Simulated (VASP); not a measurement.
YN, 2 atoms in the cell. It takes space group F-43m (No. 216, cubic). Conventional cell: a = 5.279 Å, b = 5.279 Å, c = 5.279 Å, α = 90.00°, β = 90.00°, γ = 90.00°. Within 3.0 Å of Y (site symmetry -43m) lie 4 N at 2.29 Å. N (site symmetry -43m) has 4 Y at 2.29 Å within 3.0 Å. 

| Item | Value |
| --- | --- |
| Program | VASP 6.6.1 |
| Task | single point |
| Functional | PBE |
| Potentials or basis | VASP PAW PBE potentials, release 64 (Y_sv, N) |
| Cutoff | 600 eV |
| k mesh | 10 × 10 × 10 |
| Occupations | gaussian, width 0.02 eV |
| Spin | no spin polarisation |
| Dipole correction | no |
| Further INCAR settings | ALGO = Normal; EDIFF = 1e-06; NBANDS = 15 |

Potentials or basis: VASP PAW PBE potentials, release 64 (Y_sv, N).

Run with:

```console
$ cat potpaw_PBE.64/Y_sv/POTCAR potpaw_PBE.64/N/POTCAR > POTCAR
$ mpirun -np 1 vasp_std > vasp.out
```

Hardware: 1 thread of Intel Xeon 8259CL (shared host).

Task: How long does it take, and how much memory?

Result: It took 61 s on 1 thread of Intel Xeon 8259CL, on a shared host, peak memory 0.21 GiB. Counts: scf iterations 13, k points 47.
